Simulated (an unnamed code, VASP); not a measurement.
TaRh3N4: VASP beside the unnamed code

```
CELL_PARAMETERS angstrom
4.35965 0.00000 0.00000
0.00000 4.35965 0.00000
0.00000 0.00000 4.35965
ATOMIC_POSITIONS crystal
Ta 0.00000 0.00000 0.00000
Rh 0.50000 0.00000 0.50000
Rh 0.50000 0.50000 0.00000
Rh 0.00000 0.50000 0.50000
N 0.50000 0.00000 0.00000
N 0.50000 0.50000 0.50000
N 0.00000 0.50000 0.00000
N 0.00000 0.00000 0.50000
```

Alike in both runs: functional PBE; k mesh 8 × 8 × 8; occupations gaussian, width 0.1 eV; no spin polarisation.

The unnamed code relaxed the structure, and its values are those at the end. VASP's run is a single point on that final structure, the one shown.

|  | VASP | unnamed code |
| --- | --- | --- |
| version | VASP 6.6.1 | unnamed code |
| potentials or method | VASP PAW PBE potentials, release 64 (Ta_pv, Rh_pv, N) | scalar-relativistic, plane waves, PAW |
| plane-wave cutoff (eV) | 520 | 420 |
| valence electrons in the cell | 76 | 84 |

```csv
,VASP,unnamed code,unnamed code less VASP
gap on the k mesh at the Fermi level (eV),none,none,-
pressure (GPa),0.2,0.0,-0.20
```

A gap of «none» marks a metal or a gap that the smearing closes. VASP's potentials hold 76 valence electrons a cell and the unnamed code's 84, so a difference there can come from the potentials and not from the codes.

Neither program's run includes spin-orbit coupling.

Time and hardware:

|  | VASP | unnamed code |
| --- | --- | --- |
| wall time | not given | 14 s |
| run on | 1 core | 1 thread |
| processor | Intel Xeon 8259CL | AMD EPYC 9R45 (Zen 5) |
| launch command | `mpirun -np 1 vasp_std > vasp.out` | `dft run input.yaml --threads 1 --pin off --max-ram 2560MiB --backend cpu --events-out ev --progress --plain --runs-dir out` |

Each run was timed once on a shared host, so it is rough. The unnamed code's time covers its whole relaxation, of 4 steps. The unnamed code was a development build. These times show the scale of the cost.
